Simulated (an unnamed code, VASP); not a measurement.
Si3B in VASP and in the unnamed code

File INCAR:

```
PREC = Accurate
ENCUT = 500
EDIFF = 1E-6
ISMEAR = 0
SIGMA = 0.1
LREAL = False
LASPH = True
NELM = 120
ALGO = Normal
ISIF = 2
LWAVE = False
LCHARG = False
GGA = PE
NBANDS = 25
GGA_COMPAT = False
```

Contents of KPOINTS:

```
regular mesh
0
Gamma
  4 4 4
```

File POSCAR:

```
Si3B
1.0
    4.3156570310      0.0000000000      0.0000000000
    0.0000000000      4.9574780208      0.0000000000
    0.0000000000      0.0000000000      5.1121869951
Si B
6 2
Direct
    0.5000000000      0.7536477514      0.0924066729
    0.5000000000      0.2463522486      0.0924066729
    0.0000000000      0.7463522486      0.9075933271
    0.0000000000      0.2536477514      0.9075933271
    0.0000000000      0.5000000000      0.4862824750
    0.5000000000      0.0000000000      0.5137175250
    0.5000000000      0.5000000000      0.4148711619
    0.0000000000      0.0000000000      0.5851288381
```

Input for the unnamed code:

```yaml
crystal:
  lattice:
    - [4.315657031, 0.0, 0.0]
    - [0.0, 4.9574780208, 0.0]
    - [0.0, 0.0, 5.1121869951]
  atoms:
    - { symbol: Si, position: [0.5, 0.7536477514, 0.0924066729] }
    - { symbol: Si, position: [0.5, 0.2463522486, 0.0924066729] }
    - { symbol: Si, position: [0.0, 0.7463522486, 0.9075933271] }
    - { symbol: Si, position: [0.0, 0.2536477514, 0.9075933271] }
    - { symbol: Si, position: [0.0, 0.5, 0.486282475] }
    - { symbol: Si, position: [0.5, 0.0, 0.513717525] }
    - { symbol: B, position: [0.5, 0.5, 0.4148711619] }
    - { symbol: B, position: [0.0, 0.0, 0.5851288381] }
basis:
  ecutwfc: 420
kpoints:
  mp_grid: { grid: [4, 4, 4] }
hamiltonian:
  xc: pbe
scf:
  occupations: { method: gaussian, width: 0.1 }
  lower_state_search: "off"
output:
  forces: true
  stress: true
  eigenvalues: true
```

Change from the starting cell: species swapped into the YAu3 type (Pmmn, No. 59).

Alike in both runs: task single point; functional PBE; k mesh 4 × 4 × 4; occupations gaussian, width 0.1 eV; no spin polarisation.

|  | VASP | unnamed code |
| --- | --- | --- |
| version | VASP 6.6.1 | unnamed code |
| potentials or method | VASP PAW PBE potentials, release 64 (Si, B) | scalar-relativistic, plane waves, PAW |
| plane-wave cutoff (eV) | 500 | 420 |
| valence electrons in the cell | 30 | 30 |

|  | VASP | unnamed code | unnamed code less VASP |
| --- | --- | --- | --- |
| gap on the k mesh at the Fermi level (eV) | none | none | - |
| pressure (GPa) | 1.2 | 1.2 | +0.08 |
| traceless stress, the component that is largest in VASP (GPa) | -5.74 | -5.75 | -0.005 |
| rms of the force components (eV/Å) | 0.085 | 0.084 | -0.0009 |

Atom by atom the forces differ by 0.005 eV/Å (rms over components). A gap of «none» marks a metal or a gap that the smearing closes.

The k mesh is coarse, so the values compare programs but aren't converged.

Time and hardware:

|  | VASP | unnamed code |
| --- | --- | --- |
| wall time | not given | 3.8 s |
| run on | 1 core | 1 thread |
| processor | Intel Xeon 8481C | Arm Neoverse V2 |
| launch command | `mpirun -np 1 vasp_std > vasp.out` | `dft run input.yaml --threads 1 --pin off --max-ram 2560MiB --backend cpu --events-out ev --progress --plain --runs-dir out` |

Each run was timed once on a shared host, so it is rough. A run may also have computed things that aren't shown. The unnamed code was a development build.
